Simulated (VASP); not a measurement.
Write the native input for VASP 6.6.1 that does the following.

```yaml
Task: single point
Functional: PBE
Potentials_or_basis: VASP PAW PBE potentials, release 64 (Ta_pv, Si, F)
Cutoff: 600 eV
k_mesh: 6 × 6 × 6
Occupations: gaussian, width 0.1 eV
Spin: no spin polarisation
Dipole_correction: no
Further_INCAR_settings: ALGO = Normal; EDIFF = 1e-06; NBANDS = 18
```

The structure of TaSiF lies in POSCAR:

```
TaSiF
1.0
    2.7516780919      0.0000000000      0.0000000000
    0.0000000000      1.9258303810      4.1406220967
    0.0000000000     -1.9258303810      4.1406220967
Ta Si F
1 1 1
Direct
    0.5000000000      0.6317267597      0.6317267597
    0.0000000000      0.3335361454      0.3335361454
    0.5000000000      0.0347601288      0.0347601288
```

The input as run:

INCAR

```
PREC = Accurate
ENCUT = 600
EDIFF = 1E-6
ISMEAR = 0
SIGMA = 0.1
LREAL = F
LASPH = T
NELM = 120
ALGO = Normal
ISIF = 2
LWAVE = F
LCHARG = F
GGA = PE
NBANDS = 18
GGA_COMPAT = F
```

KPOINTS

```
regular mesh
0
Gamma
  6 6 6
```

Potentials or basis: VASP PAW PBE potentials, release 64 (Ta_pv, Si, F).

The run is started by

```sh
$ cat potpaw_PBE.64/Ta_pv/POTCAR potpaw_PBE.64/Si/POTCAR potpaw_PBE.64/F/POTCAR > POTCAR
$ mpirun -np 1 vasp_std > vasp.out
```

It gave:

```yaml
Pressure: 0.2 GPa
Largest_force: 0.030 eV/Å
Band_gap_on_the_k_mesh: zero (bands 11 and 12 overlap by 0.14 eV)
```

Caveat: the k points lie up to 0.38 Å⁻¹ apart; spin-orbit coupling is left out, which moves the levels of the heavy elements.

It took 28 s on 1 thread of Intel Xeon 8481C, on a shared host, peak memory 0.22 GiB.
